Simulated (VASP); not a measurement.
# Hf4O3 (Pm-3m) in VASP: single point with PBE

Aim: the single point of Hf4O3 with PBE.

Everything below comes from runs of VASP 6.6.1. Logs are shortened: lines on timing, memory, paths and dates and some standing lists are left out, and cuts for length are marked.

## Step 1: The cell of the first run

It takes space group Pm-3m (No. 221, cubic). The conventional cell has a = 4.555 Å, b = 4.555 Å, c = 4.555 Å, α = 90.00°, β = 90.00°, γ = 90.00°. Within 3.0 Å of Hf (site symmetry m-3m) lie 6 O at 2.28 Å. Hf (site symmetry 4/mmm) has 4 O at 2.28 Å within 3.0 Å. Within 3.0 Å of O (site symmetry 4/mmm) lie 6 Hf at 2.28 Å.

## Step 2: Single point, PBE (atoms taken out)

INCAR reads:

```
SYSTEM = Hf4O3
ALGO     = Normal         ! electronic algorithm
EDIFF    = 1E-6           ! SCF threshold, eV
ENCUT    = 600            ! plane-wave cutoff, eV
GGA      = PE             ! functional
GGA_COMPAT= .False.      
ISIF     = 2              ! what is computed and relaxed
ISMEAR   = 0              ! smearing method
LASPH    = .True.         ! aspherical terms in the spheres
LCHARG   = .True.         ! write CHGCAR
LELF     = .True.         ! ELF
LREAL    = .False.        ! projectors in reciprocal space
LVHAR    = .True.       
LWAVE    = .False.        ! write WAVECAR
NBANDS   = 38             ! bands
NELM     = 120            ! most SCF steps
PREC     = Accurate       ! precision mode
SIGMA    = 0.2            ! smearing width, eV
```

KPOINTS reads:

```
k-points
0
Gamma
  4 4 4
  0 0 0
```

POSCAR reads:

```
Hf4O3
1.0
    4.5554167944      0.0000000000      0.0000000000
    0.0000000000      4.5554167944      0.0000000000
    0.0000000000      0.0000000000      4.5554167944
Hf O
4 3
Direct
    0.0000000000      0.0000000000      0.0000000000
    0.5000000000      0.0000000000      0.5000000000
    0.5000000000      0.5000000000      0.0000000000
    0.0000000000      0.5000000000      0.5000000000
    0.5000000000      0.0000000000      0.0000000000
    0.0000000000      0.5000000000      0.0000000000
    0.0000000000      0.0000000000      0.5000000000
```

Potentials or basis: VASP PAW PBE potentials, release 64 (Hf_pv, O).

Run with:

```
$ cat potpaw_PBE.64/Hf_pv/POTCAR potpaw_PBE.64/O/POTCAR > POTCAR
$ mpirun -np 1 vasp_std > vasp.out
```

OUTCAR:

```text
SYSTEM = Hf4O3
   EDIFF = 1E-6
   ENCUT = 600
   GGA = PE
   ISIF = 2
   ISMEAR = 0
   LASPH = .True.
   LREAL = .False.
   NELM = 120
   PREC = Accurate

 ion  position               nearest neighbor table
   1  0.000  0.000  0.000-   5 2.28   6 2.28   7 2.28   7 2.28   6 2.28   5 2.28   2 3.22   4 3.22
                             2 3.22   3 3.22   4 3.22   3 3.22   4 3.22   2 3.22   3 3.22   4 3.22
   2  0.500  0.000  0.500-   5 2.28   7 2.28   5 2.28   7 2.28   3 3.22   1 3.22   3 3.22   4 3.22
                             3 3.22   4 3.22   3 3.22   1 3.22   4 3.22   1 3.22   1 3.22   4 3.22
   3  0.500  0.500  0.000-   5 2.28   6 2.28   5 2.28   6 2.28   2 3.22   2 3.22   4 3.22   1 3.22
                             2 3.22   4 3.22   2 3.22   1 3.22   4 3.22   1 3.22   4 3.22   1 3.22
   4  0.000  0.500  0.500-   6 2.28   7 2.28   6 2.28   7 2.28   2 3.22   1 3.22   3 3.22   3 3.22
                             1 3.22   2 3.22   1 3.22   1 3.22   2 3.22   3 3.22   3 3.22   2 3.22
   5  0.500  0.000  0.000-   1 2.28   2 2.28   3 2.28   2 2.28   3 2.28   1 2.28
   6  0.000  0.500  0.000-   1 2.28   3 2.28   4 2.28   4 2.28   1 2.28   3 2.28
   7  0.000  0.000  0.500-   1 2.28   2 2.28   4 2.28   1 2.28   4 2.28   2 2.28

  LATTYP: Found a simple cubic cell.
 ALAT       =     4.5554167944

  Lattice vectors:

 A1 = (   4.5554167944,   0.0000000000,   0.0000000000)
 A2 = (   0.0000000000,   4.5554167944,   0.0000000000)
 A3 = (   0.0000000000,   0.0000000000,   4.5554167944)

Analysis of symmetry for initial positions (statically):
=====================================================================
 Subroutine PRICEL returns:
 Original cell was already a primitive cell.

 Routine SETGRP: Setting up the symmetry group for a
 simple cubic supercell.

 Subroutine GETGRP returns: Found 48 space group operations
 (whereof 48 operations were pure point group operations)
 out of a pool of 48 trial point group operations.

The static configuration has the point symmetry O_h .

Analysis of symmetry for dynamics (positions and initial velocities):
=====================================================================
 Subroutine PRICEL returns:
 Original cell was already a primitive cell.

 Routine SETGRP: Setting up the symmetry group for a
 simple cubic supercell.

 Subroutine GETGRP returns: Found 48 space group operations
 (whereof 48 operations were pure point group operations)
 out of a pool of 48 trial point group operations.

The dynamic configuration has the point symmetry O_h .

 Subroutine INISYM returns: Found 48 space group operations
 (whereof 48 operations are pure point group operations),
 and found     1 'primitive' translations

----------------------------------------------------------------------------------------

                                     Primitive cell

  volume of cell :      94.5332

  direct lattice vectors                    reciprocal lattice vectors
     4.555416794  0.000000000  0.000000000     0.219518882  0.000000000  0.000000000
     0.000000000  4.555416794  0.000000000     0.000000000  0.219518882  0.000000000
     0.000000000  0.000000000  4.555416794     0.000000000  0.000000000  0.219518882

  length of vectors
     4.555416794  4.555416794  4.555416794     0.219518882  0.219518882  0.219518882

  position of ions in fractional coordinates (direct lattice)
     0.000000000  0.000000000  0.000000000
     0.500000000  0.000000000  0.500000000
     0.500000000  0.500000000  0.000000000
     0.000000000  0.500000000  0.500000000
     0.500000000  0.000000000  0.000000000
     0.000000000  0.500000000  0.000000000
     0.000000000  0.000000000  0.500000000

  ion indices of the primitive-cell ions
   primitive index   ion index
                 1           1
                 2           2
                 3           3
                 4           4
                 5           5
                 6           6
                 7           7

----------------------------------------------------------------------------------------

 KPOINTS: k-points

Automatic generation of k-mesh.
 Grid dimensions read from file:
 generate k-points for:    4    4    4

 Generating k-lattice:

  Cartesian coordinates                     Fractional coordinates (reciprocal lattice)
     0.054879720  0.000000000  0.000000000     0.250000000  0.000000000  0.000000000
     0.000000000  0.054879720  0.000000000     0.000000000  0.250000000  0.000000000
     0.000000000  0.000000000  0.054879720     0.000000000  0.000000000  0.250000000

  Length of vectors
     0.054879720  0.054879720  0.054879720

  Shift w.r.t. Gamma in fractional coordinates (k-lattice)
     0.000000000  0.000000000  0.000000000

 Subroutine IBZKPT returns following result:
 ===========================================

 Found     10 irreducible k-points:

 Following reciprocal coordinates:
            Coordinates               Weight
  0.000000  0.000000  0.000000      1.000000
  0.250000  0.000000  0.000000      6.000000
  0.500000  0.000000  0.000000      3.000000
  0.250000  0.250000  0.000000     12.000000
  0.500000  0.250000  0.000000     12.000000
  0.500000  0.500000  0.000000      3.000000
  0.250000  0.250000  0.250000      8.000000
  0.500000  0.250000  0.250000     12.000000
  0.500000  0.500000  0.250000      6.000000
  0.500000  0.500000  0.500000      1.000000
   k-points           NKPTS =     10   k-points in BZ     NKDIM =     10   number of bands    NBANDS=     38
   number of dos      NEDOS =    301   number of ions     NIONS =      7
   total plane-waves  NPLWV =  46656
   dimension x,y,z NGX =    36 NGY =   36 NGZ =   36
   dimension x,y,z NGXF=    72 NGYF=   72 NGZF=   72
   ions per type =               4   3
   NGX,Y,Z   is equivalent  to a cutoff of  13.14, 13.14, 13.14 a.u.
   NGXF,Y,Z  is equivalent  to a cutoff of  26.28, 26.28, 26.28 a.u.
 SYSTEM =  Hf4O3
   PREC   = accura    normal or accurate (medium, high low for compatibility)
   ISTART =      0    job   : 0-new  1-cont  2-samecut
   ICHARG =      2    charge: 1-file 2-atom 10-const
   ISPIN  =      1    spin polarized calculation?
   LNONCOLLINEAR =      F non collinear calculations
   LSORBIT =      F    spin-orbit coupling
   LASPH  =      T    aspherical Exc in radial PAW
   ENCUT  =  600.0 eV  44.10 Ry    6.64 a.u.   9.10  9.10  9.10*2*pi/ulx,y,z
   NELM   =    120;   NELMIN=  2; NELMDL= -5     # of ELM steps
   EDIFF  = 0.1E-05   stopping-criterion for ELM
   LREAL  =      F    real-space projection
   EDIFFG = 0.1E-04   stopping-criterion for IOM
   NSW    =      0    number of steps for IOM
   IBRION =     -1    ionic relax: 0-MD 1-quasi-New 2-CG
   NFREE  =      0    steps in history (QN), initial steepest desc. (CG)
   ISIF   =      2    stress and relaxation
   ISYM   =      2    0-nonsym 1-usesym 2-fastsym
   POTIM  = 0.5000    time-step for ionic-motion
   TEBEG  =    0.0;   TEEND  =   0.0 temperature during run
   PSTRESS=    0.0 pullay stress
   NELECT =      58.0000    total number of electrons
   NUPDOWN=      -1.0000    fix difference up-down
   EMIN   =  10.00;   EMAX   =-10.00  energy-range for DOS
   EFERMI =   0.00;   METHOD = LEGACY
   ISMEAR =     0;   SIGMA  =   0.20  broadening in eV -4-tet -1-fermi 0-gaus
   EFERMI_NEDOS =   21; number of points for ismear=-14 and -15
   IALGO  =     38    algorithm
   IMIX   =      4    mixing-type and parameters
     AMIX     =   0.40;   BMIX     =  1.00
     AMIX_MAG =   1.60;   BMIX_MAG =  1.00
  volume/ion in A,a.u.               =      13.50        91.13
  Fermi-wavevector in a.u.,A,eV,Ry     =   1.391093  2.628784 26.329160  1.935139
  Thomas-Fermi vector in A             =   2.514965
   LORBIT       =      0    0 simple, 1 ext, 2 COOP (PROOUT), +10 PAW based schemes
   GGA     = PE    functional components
   LHFCALC =     F    Hartree Fock is set to
   AEXX    =    0.0000 exact exchange contribution
   IVDW    =     0    specifies the selected vdW correction
   LEPSILON=     F    determine dielectric tensor
   LRPA    =     F    only Hartree local field effects (RPA)
 non-spin polarized calculation
 Gauss-broadening in eV      SIGMA  =   0.20
  energy-cutoff  :      600.00
  volume of cell :       94.53
 maximum number of plane-waves:      3184
   NGX = 19   NGY = 19   NGZ = 19

 number of electron      58.0000023 magnetization

 Free energy of the ion-electron system (eV)
  ---------------------------------------------------
  ext. energy  EPLUGINS =         0.00000000
  ---------------------------------------------------
  free energy    TOTEN  =       -68.35047019 eV

  energy without entropy =      -68.31743995  energy(sigma->0) =      -68.33395507

 E-fermi :   7.2648     XC(G=0): -12.2006

 val. band max:        7.1671216317   @ k =   0.5000   0.2500   0.0000
 cond. band min:       7.3091427085   @ k =   0.5000   0.5000   0.5000
 fundamental gap:      0.1420210768
 Fermi energy:         7.2647692241

 k-point     1 :       0.0000    0.0000    0.0000
  band No.  band energies     occupation
      1     -24.9079      2.00000
      2     -24.9079      2.00000
      3     -24.9079      2.00000
      4     -24.1372      2.00000
      5     -24.1372      2.00000
      6     -24.1372      2.00000
[... 30 lines left out ...]
     37      11.4377      0.00000
     38      11.8417      0.00000

 k-point     2 :       0.2500    0.0000    0.0000
  band No.  band energies     occupation
      1     -24.8969      2.00000
      2     -24.8835      2.00000
      3     -24.8835      2.00000
      4     -24.1804      2.00000
      5     -24.1413      2.00000
      6     -24.1413      2.00000
[... 30 lines left out ...]
     37      10.3211      0.00000
     38      10.6838      0.00000
[... 285 lines left out ...]
     37      10.4714      0.00000
     38      11.2823      0.00000

 k-point    10 :       0.5000    0.5000    0.5000
  band No.  band energies     occupation
      1     -25.1188      2.00000
      2     -25.1188      2.00000
      3     -25.1188      2.00000
      4     -24.1948      2.00000
      5     -24.1948      2.00000
      6     -24.1948      2.00000
[... 30 lines left out ...]
     37      10.9847      0.00000
     38      11.0575      0.00000

------------------------ aborting loop because EDIFF is reached ----------------------------------------

  FORCE on cell =-STRESS in cart. coord.  units (eV):
  Direction    XX          YY          ZZ          XY          YZ          ZX
  --------------------------------------------------------------------------------------
  -------------------------------------------------------------------------------------
  Total       -1.6070487     -1.6070487     -1.6070487      0.0000000      0.0000000     -0.0000000
  in kB      -27.2367480    -27.2367480    -27.2367480      0.0000000      0.0000000     -0.0000000
  external PRESSURE =     -27.2367480 kB  Pullay stress =       0.0000000 kB

 VOLUME and BASIS-vectors are now :
 -----------------------------------------------------------------------------
  energy-cutoff  :      600.00
  volume of cell :       94.53
      direct lattice vectors                 reciprocal lattice vectors
     4.555416794  0.000000000  0.000000000     0.219518882  0.000000000  0.000000000
     0.000000000  4.555416794  0.000000000     0.000000000  0.219518882  0.000000000
     0.000000000  0.000000000  4.555416794     0.000000000  0.000000000  0.219518882

 POSITION                                       TOTAL-FORCE (eV/Angst)
 -----------------------------------------------------------------------------------
      0.00000      0.00000      0.00000         0.000000      0.000000      0.000000
      2.27771      0.00000      2.27771         0.000000      0.000000      0.000000
      2.27771      2.27771      0.00000         0.000000      0.000000      0.000000
      0.00000      2.27771      2.27771         0.000000      0.000000      0.000000
      2.27771      0.00000      0.00000         0.000000      0.000000      0.000000
      0.00000      2.27771      0.00000         0.000000      0.000000      0.000000
      0.00000      0.00000      2.27771         0.000000      0.000000      0.000000
 -----------------------------------------------------------------------------------
    total drift:                                0.000000      0.000000     -0.000000

  FREE ENERGIE OF THE ION-ELECTRON SYSTEM (eV)
  ---------------------------------------------------
  free  energy   TOTEN  =       -68.3504701907 eV

  energy  without entropy=      -68.3174399522  energy(sigma->0) =      -68.33395507
```

Wall time 51 s (1 thread of Intel Xeon (Emerald Rapids), shared host); peak memory 0.21 GiB.

Results:

* Free energy: -68.3505 eV
* Pressure: -2.7 GPa
* Band gap on the k mesh: zero (bands 29 and 30 overlap by 1.87 eV)

Levels at points of the mesh, in eV from the Fermi level:
```tsv
k point	band 25	band 26	band 27	band 28	band 29	band 30	band 31	band 32	band 33	band 34
(0.00, 0.00, 0.00)	-4.91	-3.41	-3.41	-3.41	0.08	0.08	0.08	0.24	2.13	2.13
(0.50, 0.00, 0.00)	-3.22	-2.45	-1.58	-0.60	-0.60	-0.34	0.52	0.52	2.11	2.15
(0.50, 0.50, 0.00)	-1.66	-1.22	-0.72	-0.72	0.53	0.53	0.55	1.72	2.13	2.25
(0.50, 0.50, 0.50)	-1.24	-1.24	-1.24	0.04	1.54	2.28	2.28	2.28	3.25	3.25
```

Caveat: the cell differs from its parent crystal (atoms taken out); spin-orbit coupling is left out, which moves the levels of the heavy elements.

The gap in the log of VASP goes by the Fermi energy; the results here count the filled bands.